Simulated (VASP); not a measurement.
# Sr2Ge2As (P-3m1) in VASP: a series of runs

Runs on Sr2Ge2As. Level: PBE. Tasks: single point.

Program: VASP 6.6.1. These are calculated values, not measurements. Logs are shortened: lines on timing, memory, paths and dates and some standing lists are left out, and cuts for length are marked.

### 1 The cell of the first run

It takes space group P-3m1 (No. 164, trigonal). The conventional cell has a = 4.281 Å, b = 4.281 Å, c = 9.441 Å, α = 90.00°, β = 90.00°, γ = 120.00°. Within 4.0 Å of Sr (site symmetry 3m) lie 3 As at 3.04 Å and 4 Ge at 3.43 to 3.49 Å. Ge (site symmetry 3m) has 3 Ge at 2.66 Å and 4 Sr at 3.43 to 3.49 Å within 3.5 Å. As (site symmetry -3m) has 6 Sr at 3.04 Å within 4.0 Å.

The cell was generated, and may not be a known phase.

### 2 Single point, PBE

File INCAR:

```
PREC     = Accurate       # precision mode
ENCUT    = 520            # plane-wave cutoff, eV
EDIFF    = 1E-7           # SCF threshold, eV
ISMEAR   = 0              # smearing method
SIGMA    = 0.1            # smearing width, eV
LREAL    = F              # projectors in reciprocal space
LASPH    = T              # aspherical terms in the spheres
NELM     = 100            # most SCF steps
ALGO     = Normal         # electronic algorithm
ISIF     = 2              # what is computed and relaxed
LWAVE    = F              # write WAVECAR
LCHARG   = F              # write CHGCAR
GGA      = PE             # functional
NBANDS   = 34             # bands
```

File KPOINTS:

```
Automatic mesh
0
Gamma
  6 6 2
```

File POSCAR:

```
Sr2Ge2As
1.0
    4.2814942000      0.0000000000      0.0000000000
   -2.1407471000      3.7078827000      0.0000000000
    0.0000000000      0.0000000000      9.4409520000
Sr Ge As
2 2 1
Direct
    0.3333333000      0.6666667000      0.1882380000
    0.6666667000      0.3333333000      0.8117620000
    0.3333333000      0.6666667000      0.5514250000
    0.6666667000      0.3333333000      0.4485750000
    0.0000000000      0.0000000000      0.0000000000
```

Potentials or basis: VASP PAW PBE potentials, release 64 (Sr_sv, Ge_d, As).

On the command line:

```bash
> cat potpaw_PBE.64/Sr_sv/POTCAR potpaw_PBE.64/Ge_d/POTCAR potpaw_PBE.64/As/POTCAR > POTCAR
> mpirun -np 1 vasp_std > vasp.out
```

OUTCAR:

```text
PREC = Accurate
   ENCUT = 520
   EDIFF = 1E-7
   ISMEAR = 0
   LREAL = F
   LASPH = T
   NELM = 100
   ISIF = 2
   GGA = PE

 ion  position               nearest neighbor table
   1  0.333  0.667  0.188-   5 3.04   5 3.04   5 3.04   3 3.43   4 3.49   4 3.49   4 3.49   2 4.33
                             2 4.33   2 4.33
   2  0.667  0.333  0.812-   5 3.04   5 3.04   5 3.04   4 3.43   3 3.49   3 3.49   3 3.49   1 4.33
                             1 4.33   1 4.33
   3  0.333  0.667  0.551-   4 2.66   4 2.66   4 2.66   1 3.43   2 3.49   2 3.49   2 3.49
   4  0.667  0.333  0.449-   3 2.66   3 2.66   3 2.66   2 3.43   1 3.49   1 3.49   1 3.49
   5  0.000  0.000  0.000-   1 3.04   2 3.04   1 3.04   2 3.04   2 3.04   1 3.04

  LATTYP: Found a hexagonal cell.
 ALAT       =     4.2814942000
 C/A-ratio  =     2.2050600933

  Lattice vectors:

 A1 = (   4.2814942000,   0.0000000000,   0.0000000000)
 A2 = (  -2.1407471000,   3.7078827000,   0.0000000000)
 A3 = (   0.0000000000,   0.0000000000,   9.4409520000)

Analysis of symmetry for initial positions (statically):
=====================================================================
 Subroutine PRICEL returns:
 Original cell was already a primitive cell.

 Routine SETGRP: Setting up the symmetry group for a
 hexagonal supercell.

 Subroutine GETGRP returns: Found 12 space group operations
 (whereof 12 operations were pure point group operations)
 out of a pool of 24 trial point group operations.

The static configuration has the point symmetry D_3d.

Analysis of symmetry for dynamics (positions and initial velocities):
=====================================================================
 Subroutine PRICEL returns:
 Original cell was already a primitive cell.

 Routine SETGRP: Setting up the symmetry group for a
 hexagonal supercell.

 Subroutine GETGRP returns: Found 12 space group operations
 (whereof 12 operations were pure point group operations)
 out of a pool of 24 trial point group operations.

The dynamic configuration has the point symmetry D_3d.

 Subroutine INISYM returns: Found 12 space group operations
 (whereof 12 operations are pure point group operations),
 and found     1 'primitive' translations

----------------------------------------------------------------------------------------

                                     Primitive cell

  volume of cell :     149.8777

  direct lattice vectors                    reciprocal lattice vectors
     4.281494200  0.000000000  0.000000000     0.233563320  0.134847847  0.000000000
    -2.140747100  3.707882700  0.000000000     0.000000000  0.269695695  0.000000000
     0.000000000  0.000000000  9.440952000     0.000000000  0.000000000  0.105921521

  length of vectors
     4.281494200  4.281494162  9.440952000     0.269695692  0.269695695  0.105921521

  position of ions in fractional coordinates (direct lattice)
     0.333333300  0.666666700  0.188238000
     0.666666700  0.333333300  0.811762000
     0.333333300  0.666666700  0.551425000
     0.666666700  0.333333300  0.448575000
     0.000000000  0.000000000  0.000000000

  ion indices of the primitive-cell ions
   primitive index   ion index
                 1           1
                 2           2
                 3           3
                 4           4
                 5           5

----------------------------------------------------------------------------------------

 KPOINTS: Automatic mesh

Automatic generation of k-mesh.
 Grid dimensions read from file:
 generate k-points for:    6    6    2

 Generating k-lattice:

  Cartesian coordinates                     Fractional coordinates (reciprocal lattice)
     0.038927220  0.022474641  0.000000000     0.166666667 -0.000000000  0.000000000
     0.000000000  0.044949282  0.000000000     0.000000000  0.166666667  0.000000000
     0.000000000  0.000000000  0.052960761     0.000000000  0.000000000  0.500000000

  Length of vectors
     0.044949282  0.044949282  0.052960761

  Shift w.r.t. Gamma in fractional coordinates (k-lattice)
     0.000000000  0.000000000  0.000000000

 Subroutine IBZKPT returns following result:
 ===========================================

 Found     14 irreducible k-points:

 Following reciprocal coordinates:
            Coordinates               Weight
  0.000000  0.000000  0.000000      1.000000
  0.166667  0.000000  0.000000      6.000000
  0.333333  0.000000  0.000000      6.000000
  0.500000  0.000000  0.000000      3.000000
  0.166667  0.166667  0.000000      6.000000
  0.333333  0.166667  0.000000     12.000000
  0.333333  0.333333  0.000000      2.000000
  0.000000  0.000000  0.500000      1.000000
  0.166667  0.000000  0.500000      6.000000
  0.333333  0.000000  0.500000      6.000000
  0.500000  0.000000  0.500000      3.000000
  0.166667  0.166667  0.500000      6.000000
  0.333333  0.166667  0.500000     12.000000
  0.333333  0.333333  0.500000      2.000000
   k-points           NKPTS =     14   k-points in BZ     NKDIM =     14   number of bands    NBANDS=     34
   number of dos      NEDOS =    301   number of ions     NIONS =      5
   total plane-waves  NPLWV =  71680
   dimension x,y,z NGX =    32 NGY =   32 NGZ =   70
   dimension x,y,z NGXF=    64 NGYF=   64 NGZF=  140
   ions per type =               2   2   1
   NGX,Y,Z   is equivalent  to a cutoff of  12.43, 12.43, 12.33 a.u.
   NGXF,Y,Z  is equivalent  to a cutoff of  24.85, 24.85, 24.65 a.u.
 SYSTEM =  unknown system
   PREC   = accura    normal or accurate (medium, high low for compatibility)
   ISTART =      0    job   : 0-new  1-cont  2-samecut
   ICHARG =      2    charge: 1-file 2-atom 10-const
   ISPIN  =      1    spin polarized calculation?
   LNONCOLLINEAR =      F non collinear calculations
   LSORBIT =      F    spin-orbit coupling
   LASPH  =      T    aspherical Exc in radial PAW
   ENCUT  =  520.0 eV  38.22 Ry    6.18 a.u.   7.96  7.96 17.55*2*pi/ulx,y,z
   NELM   =    100;   NELMIN=  2; NELMDL= -5     # of ELM steps
   EDIFF  = 0.1E-06   stopping-criterion for ELM
   LREAL  =      F    real-space projection
   EDIFFG = 0.1E-05   stopping-criterion for IOM
   NSW    =      0    number of steps for IOM
   IBRION =     -1    ionic relax: 0-MD 1-quasi-New 2-CG
   NFREE  =      0    steps in history (QN), initial steepest desc. (CG)
   ISIF   =      2    stress and relaxation
   ISYM   =      2    0-nonsym 1-usesym 2-fastsym
   POTIM  = 0.5000    time-step for ionic-motion
   TEBEG  =    0.0;   TEEND  =   0.0 temperature during run
   PSTRESS=    0.0 pullay stress
   NELECT =      53.0000    total number of electrons
   NUPDOWN=      -1.0000    fix difference up-down
   EMIN   =  10.00;   EMAX   =-10.00  energy-range for DOS
   EFERMI =   0.00;   METHOD = LEGACY
   ISMEAR =     0;   SIGMA  =   0.10  broadening in eV -4-tet -1-fermi 0-gaus
   EFERMI_NEDOS =   21; number of points for ismear=-14 and -15
   IALGO  =     38    algorithm
   IMIX   =      4    mixing-type and parameters
     AMIX     =   0.40;   BMIX     =  1.00
     AMIX_MAG =   1.60;   BMIX_MAG =  1.00
  volume/ion in A,a.u.               =      29.98       202.28
  Fermi-wavevector in a.u.,A,eV,Ry     =   1.157678  2.187694 18.234774  1.340218
  Thomas-Fermi vector in A             =   2.294287
   LORBIT       =      0    0 simple, 1 ext, 2 COOP (PROOUT), +10 PAW based schemes
   GGA     = PE    functional components
   LHFCALC =     F    Hartree Fock is set to
   AEXX    =    0.0000 exact exchange contribution
   IVDW    =     0    specifies the selected vdW correction
   LEPSILON=     F    determine dielectric tensor
   LRPA    =     F    only Hartree local field effects (RPA)
 non-spin polarized calculation
 Gauss-broadening in eV      SIGMA  =   0.10
  energy-cutoff  :      520.00
  volume of cell :      149.88
 maximum number of plane-waves:      4086
 NGX is ok and might be reduce to    32

 number of electron      52.9999986 magnetization

 Free energy of the ion-electron system (eV)
  ---------------------------------------------------
  ext. energy  EPLUGINS =         0.00000000
  ---------------------------------------------------
  free energy    TOTEN  =       -20.17477956 eV

  energy without entropy =      -20.16072518  energy(sigma->0) =      -20.16775237

 E-fermi :   2.5868     XC(G=0):  -8.9347

 val. band max:        2.5781149099   @ k =   0.1667   0.0000   0.0000
 cond. band min:       2.6231098952   @ k =   0.0000   0.0000   0.0000
 fundamental gap:      0.0449949853
 Fermi energy:         2.5868020320

 k-point     1 :       0.0000    0.0000    0.0000
  band No.  band energies     occupation
      1     -32.0971      2.00000
      2     -32.0898      2.00000
      3     -21.5049      2.00000
      4     -21.5049      2.00000
      5     -21.4622      2.00000
      6     -21.4622      2.00000
[... 26 lines left out ...]
     33       6.3074      0.00000
     34       7.2564      0.00000

 k-point     2 :       0.1667    0.0000    0.0000
  band No.  band energies     occupation
      1     -32.0940      2.00000
      2     -32.0876      2.00000
      3     -21.5079      2.00000
      4     -21.5031      2.00000
      5     -21.4572      2.00000
      6     -21.4537      2.00000
[... 26 lines left out ...]
     33       6.9411      0.00000
     34       6.9759      0.00000

 k-point     3 :       0.3333    0.0000    0.0000
  band No.  band energies     occupation
      1     -32.0876      2.00000
      2     -32.0834      2.00000
      3     -21.5116      2.00000
      4     -21.4944      2.00000
      5     -21.4511      2.00000
      6     -21.4372      2.00000
[... 26 lines left out ...]
     33       7.1791      0.00000
     34       7.8437      0.00000

 k-point     4 :       0.5000    0.0000    0.0000
  band No.  band energies     occupation
      1     -32.0841      2.00000
      2     -32.0817      2.00000
      3     -21.5127      2.00000
      4     -21.4844      2.00000
      5     -21.4530      2.00000
      6     -21.4489      2.00000
[... 26 lines left out ...]
     33       7.7814      0.00000
     34       8.5607      0.00000

 k-point     5 :       0.1667    0.1667    0.0000
  band No.  band energies     occupation
      1     -32.0893      2.00000
      2     -32.0844      2.00000
      3     -21.5134      2.00000
      4     -21.4948      2.00000
      5     -21.4492      2.00000
      6     -21.4453      2.00000
[... 251 lines left out ...]
 k-point    12 :       0.1667    0.1667    0.5000
  band No.  band energies     occupation
      1     -32.0892      2.00000
      2     -32.0844      2.00000
      3     -21.5134      2.00000
      4     -21.4948      2.00000
      5     -21.4492      2.00000
      6     -21.4453      2.00000
[... 26 lines left out ...]
     33       7.1729      0.00000
     34       7.3851      0.00000

 k-point    13 :       0.3333    0.1667    0.5000
  band No.  band energies     occupation
      1     -32.0841      2.00000
      2     -32.0817      2.00000
      3     -21.5177      2.00000
      4     -21.4796      2.00000
      5     -21.4515      2.00000
      6     -21.4413      2.00000
[... 26 lines left out ...]
     33       7.3347      0.00000
     34       7.6934      0.00000

 k-point    14 :       0.3333    0.3333    0.5000
  band No.  band energies     occupation
      1     -32.0816      2.00000
      2     -32.0816      2.00000
      3     -21.5217      2.00000
      4     -21.4631      2.00000
      5     -21.4631      2.00000
      6     -21.4241      2.00000
[... 26 lines left out ...]
     33       7.4622      0.00000
     34       7.8575      0.00000

------------------------ aborting loop because EDIFF is reached ----------------------------------------

  FORCE on cell =-STRESS in cart. coord.  units (eV):
  Direction    XX          YY          ZZ          XY          YZ          ZX
  --------------------------------------------------------------------------------------
  -------------------------------------------------------------------------------------
  Total        0.1995713      0.1995712      0.0533513      0.0000000     -0.0000000     -0.0000000
  in kB        2.1333958      2.1333957      0.5703195      0.0000000     -0.0000000     -0.0000000
  external PRESSURE =       1.6123703 kB  Pullay stress =       0.0000000 kB

 VOLUME and BASIS-vectors are now :
 -----------------------------------------------------------------------------
  energy-cutoff  :      520.00
  volume of cell :      149.88
      direct lattice vectors                 reciprocal lattice vectors
     4.281494200  0.000000000  0.000000000     0.233563320  0.134847847  0.000000000
    -2.140747100  3.707882700  0.000000000     0.000000000  0.269695695  0.000000000
     0.000000000  0.000000000  9.440952000     0.000000000  0.000000000  0.105921521

 POSITION                                       TOTAL-FORCE (eV/Angst)
 -----------------------------------------------------------------------------------
     -0.00000      2.47192      1.77715        -0.000000     -0.000000      0.058415
      2.14075      1.23596      7.66381         0.000000      0.000000     -0.058415
     -0.00000      2.47192      5.20598         0.000000     -0.000000     -0.037967
      2.14075      1.23596      4.23498        -0.000000      0.000000      0.037967
      0.00000      0.00000      0.00000         0.000000      0.000000      0.000000
 -----------------------------------------------------------------------------------
    total drift:                               -0.000000      0.000000     -0.000000

  FREE ENERGIE OF THE ION-ELECTRON SYSTEM (eV)
  ---------------------------------------------------
  free  energy   TOTEN  =       -20.1747795583 eV

  energy  without entropy=      -20.1607251806  energy(sigma->0) =      -20.16775237
```

Run time: 44 s. Hardware: 1 thread of Intel Xeon 6975P-C (Granite Rapids), shared host; peak memory 0.29 GiB.

Results:

```yaml
Free_energy: -20.1748 eV
Pressure: 0.2 GPa
Largest_force: 0.058 eV/Å
Band_gap_on_the_k_mesh: zero (an odd number of electrons rules out a gap without spin polarisation)
```

Forces on the atoms (eV/Å):
```
Sr   0.000  0.000  0.058
Sr   0.000  0.000 -0.058
Ge   0.000  0.000 -0.038
Ge   0.000  0.000  0.038
As   0.000  0.000  0.000
```

Caveat: an odd number of electrons without spin polarisation forces a metal; a magnetic or distorted state may lie lower.

### 3 Single point, PBE (26.38 Å³/atom)

This run uses another cell than the first one, of 26.38 Å³/atom.

File INCAR:

```
  PREC = Accurate
  ENCUT = 520
  EDIFF = 1E-6
  ISMEAR = 0
  SIGMA = 0.1
  LREAL = False
  LASPH = True
  NELM = 100
  ALGO = Normal
  ISIF = 2
  LWAVE = False
  LCHARG = True
  GGA = PE
  LELF = True
  LVHAR = True
  NBANDS = 34
```

File KPOINTS:

```
regular mesh
0
Gamma
  12 12 4
```

File POSCAR:

```
Sr2Ge2As
1.0
    4.0596031399      0.0000000000      0.0000000000
   -2.0298015699      3.5157194485      0.0000000000
    0.0000000000      0.0000000000      9.2410648345
Sr Ge As
2 2 1
Direct
    0.3333333333      0.6666666667      0.1993999679
    0.6666666667      0.3333333333      0.8006000321
    0.3333333333      0.6666666667      0.5558371944
    0.6666666667      0.3333333333      0.4441628056
    0.0000000000      0.0000000000      0.0000000000
```

Potentials or basis: VASP PAW PBE potentials, release 64 (Sr_sv, Ge_d, As).

On the command line:

```bash
> cat potpaw_PBE.64/Sr_sv/POTCAR potpaw_PBE.64/Ge_d/POTCAR potpaw_PBE.64/As/POTCAR > POTCAR
> mpirun -np 1 vasp_std > vasp.out
```

It took 2.6 min on 1 thread of Intel Xeon 6975P-C (Granite Rapids), shared host; peak memory 0.44 GiB.

The run converged. Its results:

```yaml
Free_energy: -19.9157 eV
Pressure: 5.6 GPa
Largest_force: 0.010 eV/Å
Band_gap_on_the_k_mesh: zero (an odd number of electrons rules out a gap without spin polarisation)
```

Forces on the atoms (eV/Å):
```
Sr   0.000  0.000  0.006
Sr   0.000  0.000 -0.006
Ge   0.000  0.000  0.010
Ge   0.000  0.000 -0.010
As   0.000  0.000  0.000
```

Stress tensor (GPa, compression positive):
```
5.60 0.00 0.00
0.00 5.60 0.00
0.00 0.00 5.69
```

Levels at points of the mesh, in eV from the Fermi level:
```csv
k point,band 23,band 24,band 25,band 26,band 27,band 28,band 29,band 30,band 31,band 32
"(0.00, 0.00, 0.00)",-0.29,-0.14,-0.14,0.20,0.20,0.88,3.23,3.23,3.78,3.78
"(0.50, 0.00, 0.00)",-2.26,-1.64,-1.20,-0.87,-0.11,0.88,2.23,2.85,3.74,4.69
"(0.00, 0.00, 0.50)",-0.32,-0.32,0.51,0.51,0.84,1.45,2.15,2.73,2.73,4.48
"(0.50, 0.00, 0.50)",-1.71,-1.60,-0.96,-0.87,-0.21,1.05,1.19,4.13,4.15,4.28
```

Caveat: the cell stands under pressure; an odd number of electrons without spin polarisation forces a metal; a magnetic or distorted state may lie lower.

### 4 Single point, PBE (27.28 Å³/atom)

This run uses another cell than the first one, of 27.28 Å³/atom.

File INCAR:

```
PREC = Accurate ; ENCUT = 520
EDIFF = 1E-6 ; ISMEAR = 0
SIGMA = 0.1 ; LREAL = F
LASPH = T ; NELM = 100
ALGO = Normal ; ISIF = 2
LWAVE = F ; LCHARG = F
GGA = PE ; NBANDS = 34
```

KPOINTS is that of step 3.

File POSCAR:

```
Sr2Ge2As
1.0
    4.1177672504      0.0000000000      0.0000000000
   -2.0588836252      3.5660910457      0.0000000000
    0.0000000000      0.0000000000      9.2880449046
Sr Ge As
2 2 1
Direct
    0.3333333333      0.6666666667      0.1968660729
    0.6666666667      0.3333333333      0.8031339271
    0.3333333333      0.6666666667      0.5549063411
    0.6666666667      0.3333333333      0.4450936589
    0.0000000000      0.0000000000      0.0000000000
```

On the command line:

```bash
> cat potpaw_PBE.64/Sr_sv/POTCAR potpaw_PBE.64/Ge_d/POTCAR potpaw_PBE.64/As/POTCAR > POTCAR
> mpirun -np 1 vasp_std > vasp.out
```

Wall time 2.8 min (1 thread of Intel Xeon 6975P-C (Granite Rapids), shared host); peak memory 0.46 GiB.

Results (log left out):

* Free energy: -20.0478 eV
* Pressure: 3.9 GPa
* Largest force: 0.010 eV/Å
* Band gap on the k mesh: zero (an odd number of electrons rules out a gap without spin polarisation)

Forces on the atoms (eV/Å):
```
Sr   0.000  0.000  0.009
Sr   0.000  0.000 -0.009
Ge   0.000  0.000  0.010
Ge   0.000  0.000 -0.010
As   0.000  0.000  0.000
```

Levels at points of the mesh, in eV from the Fermi level:
| k point | band 23 | band 24 | band 25 | band 26 | band 27 | band 28 | band 29 | band 30 | band 31 | band 32 |
| --- | --- | --- | --- | --- | --- | --- | --- | --- | --- | --- |
| (0.00, 0.00, 0.00) | -0.21 | -0.21 | -0.21 | 0.16 | 0.16 | 0.63 | 3.16 | 3.16 | 3.75 | 3.75 |
| (0.50, 0.00, 0.00) | -2.19 | -1.64 | -1.12 | -0.86 | -0.12 | 0.87 | 2.18 | 2.94 | 3.72 | 4.58 |
| (0.00, 0.00, 0.50) | -0.37 | -0.37 | 0.43 | 0.43 | 0.55 | 1.48 | 2.21 | 2.71 | 2.71 | 4.41 |
| (0.50, 0.00, 0.50) | -1.63 | -1.61 | -0.92 | -0.86 | -0.21 | 1.13 | 1.14 | 4.09 | 4.13 | 4.21 |

Caveat: the cell stands under pressure; an odd number of electrons without spin polarisation forces a metal; a magnetic or distorted state may lie lower.

(Continued in part 2 of 2.)

The gap in the log of VASP goes by the Fermi energy; the results here count the filled bands.